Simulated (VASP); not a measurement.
Set up this calculation in VASP 6.6.1, as the native input.

* Task: single point
* Functional: PBE
* Potentials or basis: VASP PAW PBE potentials, release 64 (Si, Ga_d, O)
* Cutoff: 520 eV
* k mesh: 1 × 1 × 1
* Occupations: fermi-dirac, width 0.01 eV
* Spin: collinear spin
* Fixed moment: 1 μB
* Dipole correction: no
* Further INCAR settings: ALGO = Normal; EDIFF = 1e-06; NBANDS = 86

The structure of GaSi7O15 (a cell with a defect) lies in POSCAR:

```
GaSi7O15
1.0
    0.0000000000      5.0813926900      7.0944098900
    5.0813926900      0.0000000000      7.0944098900
    5.0813926900      5.0813926900      0.0000000000
Si Ga O
7 1 15
Direct
    0.2483978241      0.2644245327      0.4987955600
    0.7661488448      0.7459175802      1.0010198327
    0.1411460203      0.6379989805      0.1193638597
    0.6239913772      0.1306000664      0.6384223726
    0.3601464854      0.8940278769      0.3768687835
    0.8606998366      0.4037505037      0.8685101528
   -0.0024284673      0.0286830822      0.2322985189
    0.4717171240      0.5247706896      0.7713538971
    0.0131624698      0.3758931448      0.6371789231
    0.5707881138      0.8091150989      0.1955142048
    1.1236702405      0.7852307407      0.2183819126
    0.3953911289      0.2547080438      0.5913792914
    0.9315541604      0.7545263150      1.0442691251
    0.1570399848      1.0447243807      0.2699077306
    0.6193769977      0.5568789742      0.8499382974
   -0.0676365972      0.1721455009      0.0090758800
    0.3552908116      0.7056254755      0.5475970933
    0.3501832029      0.0326661168      0.4851775454
    0.8913530213      0.5081151732      0.9820512953
    0.6105375016      0.2566549915      0.7635930618
    0.7925572522      0.0964022381      0.4171953442
    0.2325700952      0.4068069736      0.2594359654
    0.6974154935      0.8996250181      0.7820078573
```

These files were run (other wordings do the same):

INCAR

```
SYSTEM = GaSi7O15
ALGO = Normal ; EDIFF = 1E-6
ENCUT = 520 ; GGA = PE
GGA_COMPAT = .FALSE. ; ISIF = 2
ISMEAR = -1 ; ISPIN = 2
LASPH = .TRUE. ; LCHARG = .FALSE.
LORBIT = 11 ; LREAL = .FALSE.
LWAVE = .FALSE. ; MAGMOM = 0.043 0.043 0.043 0.043 0.043 0.043 0.043 0.043 0.043 0.043 0.043 0.043 0.043 0.043 0.043 0.043 0.043 0.043 0.043 0.043 0.043 0.043 0.043
NBANDS = 86 ; NELM = 200
NUPDOWN = 1.0 ; PREC = Accurate
SIGMA = 0.01
```

KPOINTS

```
k-points
0
G
  1 1 1
  0 0 0
```

Potentials or basis: VASP PAW PBE potentials, release 64 (Si, Ga_d, O).

The run is started by

```bash
$ cat potpaw_PBE.64/Si/POTCAR potpaw_PBE.64/Ga_d/POTCAR potpaw_PBE.64/O/POTCAR > POTCAR
$ mpirun -np 1 vasp_gam > vasp.out
```

It gave:

The pressure is 0.9 GPa. The largest force is 0.074 eV/Å, the net moment is 1.00 μB per cell and the site moments are Si +0.01, +0.00, +0.13 (each value once); Ga +0.11; O +0.01, +0.00, +0.04, +0.05, -0.00 (each value once) μB. The valence electrons inside the program's atomic spheres are Si 1.62, 1.61, 1.63 (each value once); Ga 11.79; O 5.23, 5.25, 5.22, 5.24, 5.13, 5.14 (each value once).

Caveat: the k points lie up to 0.98 Å⁻¹ apart, too coarse for converged energies, forces and pressures; the total moment is fixed, so each spin has its own Fermi level and the state may be an excited one.

Wall time 60 s on 1 thread of AMD EPYC 9R45 96-Core Processor (Zen 5), on a shared host, peak memory 0.73 GiB.
